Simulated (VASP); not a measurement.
# SnGeO2 (P4mm) in VASP: a series of runs

Runs on SnGeO2. Level: PBE. Tasks: relaxation of shape and atoms at fixed volume, relaxation of cell and atoms.

All numbers are computed with VASP 6.6.1; they aren't measurements. Logs are shortened: lines on timing, memory, paths and dates and some standing lists are left out, and cuts for length are marked.

## 1. The cell of the first run

Symmetry: P4mm, No. 99, tetragonal system. Conventional cell: a = 3.710 Å, b = 3.710 Å, c = 4.759 Å, α = 90.00°, β = 90.00°, γ = 90.00°. Within 2.9 Å of Sn (site symmetry 4mm) lie 4 O at 2.21 Å. Within 2.8 Å of Ge (site symmetry 4mm) lie 4 O at 2.10 Å. Within 2.8 Å of O (site symmetry 2mm) lie 2 Ge at 2.10 Å and 2 Sn at 2.21 Å and 4 O at 2.62 Å.

## 2. Relaxation of shape and atoms at fixed volume, PBE (16.38 Å³/atom)

INCAR

```
SYSTEM = SnGeO2
PREC = Accurate
ENCUT = 600
EDIFF = 1E-6
ISMEAR = 0
SIGMA = 0.02
LREAL = .FALSE.
LASPH = .TRUE.
NELM = 60
ALGO = Normal
ISIF = 4
LWAVE = .FALSE.
LCHARG = .FALSE.
GGA = PE
IBRION = 2
NSW = 50
EDIFFG = -0.01
```

KPOINTS

```
regular mesh
0
G
  8 8 6
  0 0 0
```

POSCAR

```
SnGeO2
1.0
    3.7104325284      0.0000000000      0.0000000000
    0.0000000000      3.7104325284      0.0000000000
    0.0000000000      0.0000000000      4.7587644253
Sn Ge O
1 1 2
Direct
    0.5000000000      0.5000000000      0.2405360000
    0.0000000000      0.0000000000      0.7829190000
    0.0000000000      0.5000000000      0.9882720000
    0.5000000000      0.0000000000      0.9882720000
```

Potentials or basis: VASP PAW PBE potentials, release 64 (Sn_d, Ge_d, O).

Command:

```
cat potpaw_PBE.64/Sn_d/POTCAR potpaw_PBE.64/Ge_d/POTCAR potpaw_PBE.64/O/POTCAR > POTCAR
mpirun -np 1 vasp_std > vasp.out
```

OUTCAR:

```text
SYSTEM = SnGeO2
   PREC = Accurate
   ENCUT = 600
   EDIFF = 1E-6
   ISMEAR = 0
   LREAL = .FALSE.
   LASPH = .TRUE.
   NELM = 60
   ISIF = 4
   GGA = PE
   IBRION = 2
   NSW = 50
   EDIFFG = -0.01

 ion  position               nearest neighbor table
   1  0.500  0.500  0.241-   3 2.21   4 2.21   4 2.21   3 2.21
   2  0.000  0.000  0.783-   3 2.10   4 2.10   3 2.10   4 2.10
   3  0.000  0.500  0.988-   2 2.10   2 2.10   1 2.21   1 2.21
   4  0.500  0.000  0.988-   2 2.10   2 2.10   1 2.21   1 2.21

  LATTYP: Found a simple tetragonal cell.
 ALAT       =     3.7104325284
 C/A-ratio  =     1.2825363051

  Lattice vectors:

 A1 = (   3.7104325284,   0.0000000000,   0.0000000000)
 A2 = (   0.0000000000,   3.7104325284,   0.0000000000)
 A3 = (   0.0000000000,   0.0000000000,   4.7587644253)

Analysis of symmetry for initial positions (statically):
=====================================================================
 Subroutine PRICEL returns:
 Original cell was already a primitive cell.

 Routine SETGRP: Setting up the symmetry group for a
 simple tetragonal supercell.

 Subroutine GETGRP returns: Found  8 space group operations
 (whereof  8 operations were pure point group operations)
 out of a pool of 16 trial point group operations.

The static configuration has the point symmetry C_4v.

Analysis of symmetry for dynamics (positions and initial velocities):
=====================================================================
 Subroutine PRICEL returns:
 Original cell was already a primitive cell.

 Routine SETGRP: Setting up the symmetry group for a
 simple tetragonal supercell.

 Subroutine GETGRP returns: Found  8 space group operations
 (whereof  8 operations were pure point group operations)
 out of a pool of 16 trial point group operations.

The dynamic configuration has the point symmetry C_4v.

 Subroutine INISYM returns: Found  8 space group operations
 (whereof  8 operations are pure point group operations),
 and found     1 'primitive' translations

----------------------------------------------------------------------------------------

                                     Primitive cell

  volume of cell :      65.5154

  direct lattice vectors                    reciprocal lattice vectors
     3.710432528  0.000000000  0.000000000     0.269510358  0.000000000  0.000000000
     0.000000000  3.710432528  0.000000000     0.000000000  0.269510358  0.000000000
[... 98 lines left out ...]
   TEBEG  =    0.0;   TEEND  =   0.0 temperature during run
   PSTRESS=    0.0 pullay stress
   NELECT =      40.0000    total number of electrons
   NUPDOWN=      -1.0000    fix difference up-down
   EMIN   =  10.00;   EMAX   =-10.00  energy-range for DOS
   EFERMI =   0.00;   METHOD = LEGACY
   ISMEAR =     0;   SIGMA  =   0.02  broadening in eV -4-tet -1-fermi 0-gaus
   EFERMI_NEDOS =   21; number of points for ismear=-14 and -15
   IALGO  =     38    algorithm
   IMIX   =      4    mixing-type and parameters
     AMIX     =   0.40;   BMIX     =  1.00
     AMIX_MAG =   1.60;   BMIX_MAG =  1.00
  volume/ion in A,a.u.               =      16.38       110.53
  Fermi-wavevector in a.u.,A,eV,Ry     =   1.388824  2.624496 26.243336  1.928831
  Thomas-Fermi vector in A             =   2.512913
   LORBIT       =      0    0 simple, 1 ext, 2 COOP (PROOUT), +10 PAW based schemes
   GGA     = PE    functional components
   LHFCALC =     F    Hartree Fock is set to
   AEXX    =    0.0000 exact exchange contribution
   IVDW    =     0    specifies the selected vdW correction
   LEPSILON=     F    determine dielectric tensor
   LRPA    =     F    only Hartree local field effects (RPA)
 conjugate gradient relaxation of ions
 non-spin polarized calculation
 Gauss-broadening in eV      SIGMA  =   0.02
  energy-cutoff  :      600.00
  volume of cell :       65.52
 maximum number of plane-waves:      2228
 NGX is ok and might be reduce to    30

--------------------------------------- Ionic step        1  -------------------------------------------

 number of electron      39.9999989 magnetization

 Free energy of the ion-electron system (eV)
  ---------------------------------------------------
  ext. energy  EPLUGINS =         0.00000000
  ---------------------------------------------------
  free energy    TOTEN  =       -22.89468969 eV

  energy without entropy =      -22.89468969  energy(sigma->0) =      -22.89468969

------------------------ aborting loop because EDIFF is reached ----------------------------------------

  FORCE on cell =-STRESS in cart. coord.  units (eV):
  Direction    XX          YY          ZZ          XY          YZ          ZX
  --------------------------------------------------------------------------------------
  -------------------------------------------------------------------------------------
  Total        1.3618708      1.3618708      1.0164159      0.0000000      0.0000000      0.0000000
  in kB       33.3045215     33.3045215     24.8564297      0.0000000      0.0000000      0.0000000
  external PRESSURE =      30.4884909 kB  Pullay stress =       0.0000000 kB
[... 139 lines left out ...]
--------------------------------------- Ionic step        5  -------------------------------------------

 number of electron      39.9999991 magnetization

 Free energy of the ion-electron system (eV)
  ---------------------------------------------------
  ext. energy  EPLUGINS =         0.00000000
  ---------------------------------------------------
  free energy    TOTEN  =       -22.91182014 eV

  energy without entropy =      -22.91182014  energy(sigma->0) =      -22.91182014

 E-fermi :   5.7224     XC(G=0): -10.2744

 val. band max:        5.5623358973   @ k =   0.1250   0.1250   0.0000
 cond. band min:       6.3745174796   @ k =   0.5000   0.5000   0.0000
 fundamental gap:      0.8121815823
 Fermi energy:         5.7223852685

 k-point     1 :       0.0000    0.0000    0.0000
  band No.  band energies     occupation
      1     -18.9854      2.00000
      2     -18.9122      2.00000
      3     -18.9006      2.00000
      4     -18.9006      2.00000
      5     -18.8848      2.00000
      6     -15.7199      2.00000
[... 637 lines left out ...]
     23      10.7717      0.00000
     24      11.5272      0.00000

 [... further k-points ...]

------------------------ aborting loop because EDIFF is reached ----------------------------------------

  FORCE on cell =-STRESS in cart. coord.  units (eV):
  Direction    XX          YY          ZZ          XY          YZ          ZX
  --------------------------------------------------------------------------------------
  -------------------------------------------------------------------------------------
  Total        0.2967529      0.2967529      0.2624641      0.0000000      0.0000000      0.0000000
  in kB        7.2570853      7.2570853      6.4185536      0.0000000      0.0000000      0.0000000
  external PRESSURE =       6.9775747 kB  Pullay stress =       0.0000000 kB
[... 19 lines left out ...]
  FREE ENERGIE OF THE ION-ELECTRON SYSTEM (eV)
  ---------------------------------------------------
  free  energy   TOTEN  =       -22.9118201351 eV

  energy  without entropy=      -22.9118201351  energy(sigma->0) =      -22.91182014

 reached required accuracy - stopping structural energy minimisation
```

CONTCAR:

```text
SnGeO2
   1.00000000000000
     3.7362971120346282    0.0000000000000000    0.0000000000000000
     0.0000000000000000    3.7362971120346282    0.0000000000000000
     0.0000000000000000    0.0000000000000000    4.6931072074350384
  Sn              Ge              O
     1     1     2
Direct
     0.5000000000000000    0.5000000000000000    0.2475515098282648
     0.0000000000000000    0.0000000000000000    0.7772609626009906
     0.0000000000000000    0.5000000000000000    0.9875932637853736
     0.5000000000000000    0.0000000000000000    0.9875932637853736

  0.00000000E+00  0.00000000E+00  0.00000000E+00
  0.00000000E+00  0.00000000E+00  0.00000000E+00
  0.00000000E+00  0.00000000E+00  0.00000000E+00
  0.00000000E+00  0.00000000E+00  0.00000000E+00
```

It took 5.7 min on 1 thread of Intel Xeon Platinum 8488C (Sapphire Rapids), shared host; peak memory 0.27 GiB.

What came out:

```
Free energy                  : -22.9118 eV
Energy gained by relaxing    : 4.3 meV/atom
Ionic steps                  : 5
Pressure after relaxing      : 0.7 GPa
Largest force after relaxing : 0.010 eV/Å
Band gap on the k mesh       : 0.81 eV (least direct gap 2.03 eV)
```

Forces in eV/Å, atoms in the order of the input:
```
Sn   0.000  0.000  0.001
Ge   0.000  0.000 -0.010
O    0.000  0.000  0.004
O    0.000  0.000  0.004
```

Stress tensor (GPa, compression positive):
```
0.73 0.00 0.00
0.00 0.73 0.00
0.00 0.00 0.64
```

The path:
```csv
step,energy change (eV),largest force (eV/Å),pressure (GPa),volume (Å³)
1,0.0000,0.5243,3.05,65.52
2,-0.0137,0.0668,1.44,65.52
3,-0.0142,0.0335,1.16,65.52
4,-0.0162,0.0164,0.91,65.52
5,-0.0171,0.0097,0.70,65.52
```

Final structure:
```
CELL_PARAMETERS angstrom
3.73630 0.00000 0.00000
0.00000 3.73630 0.00000
0.00000 0.00000 4.69311
ATOMIC_POSITIONS crystal
Sn 0.50000 0.50000 0.24755
Ge 0.00000 0.00000 0.77726
O 0.00000 0.50000 0.98759
O 0.50000 0.00000 0.98759
```

Caveat: spin-orbit coupling is left out, which moves the levels of the heavy elements.

[end of part 1 of 2]
